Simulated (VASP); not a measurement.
Nb2N, 3 atoms in the cell. The cell holds a slab with vacuum, 3 atoms: a = 3.053 Å, b = 3.053 Å, c = 30.000 Å, α = 90.00°, β = 90.00°, γ = 120.00°. 

| Property | Result |
| --- | --- |
| Program | VASP 6.6.1 |
| Task | single point |
| Functional | PBE |
| Dispersion | D3(BJ) |
| Potentials or basis | VASP PAW PBE potentials, release 64 (Nb_sv, N) |
| Cutoff | 520 eV |
| k mesh | 15 × 15 × 1 |
| Occupations | gaussian, width 0.1 eV |
| Spin | no spin polarisation |
| Dipole correction | yes |
| Further INCAR settings | ALGO = Normal; EDIFF = 1e-06; NBANDS = 22; NELMDL = -8 |

Potentials or basis: VASP PAW PBE potentials, release 64 (Nb_sv, N).

Launch:

```bash
$ cat potpaw_PBE.64/Nb_sv/POTCAR potpaw_PBE.64/N/POTCAR > POTCAR
$ mpirun -np 1 vasp_std > vasp.out
```

Hardware: 1 thread of Intel Xeon 8259CL, on a shared host.

Estimate the wall time of this run.

Wall time 7.4 min on 1 thread of Intel Xeon 8259CL, on a shared host, peak memory 0.42 GiB. Counts: scf iterations 26, k points 27.
